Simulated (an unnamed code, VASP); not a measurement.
**ZrS2 in VASP and in the unnamed code**

```
CELL_PARAMETERS angstrom
3.69138 0.00000 0.00000
-1.84569 3.19683 0.00000
0.00000 0.00000 6.04108
ATOMIC_POSITIONS crystal
Zr 0.00000 0.00000 0.00000
S 0.66667 0.33333 0.76209
S 0.33333 0.66667 0.23791
```

Alike in both runs: task relaxation of cell and atoms; functional revPBE; dispersion D3(BJ); k mesh 12 × 12 × 4; occupations fermi-dirac, width 0.01 eV; no spin polarisation.

|  | VASP | unnamed code |
| --- | --- | --- |
| version | VASP 6.6.1 | unnamed code |
| potentials or method | VASP PAW PBE potentials, release 64 (Zr_sv, S), cutoff 500 eV | plane waves, PAW |
| valence electrons in the cell | 24 | 24 |

The unnamed code gave:

| Item | Value |
| --- | --- |
| relaxed volume (Å³/atom) | 20.98 |
| relaxed length of the cell vector where the two differ most in proportion (Å) | 3.611 |

What did VASP give for the same quantities?

Relaxed volume (Å³/atom): 20.95; relaxed length of the cell vector where the two differ most in proportion (Å): 3.609.

VASP's potentials were made for PBE, not for revPBE.
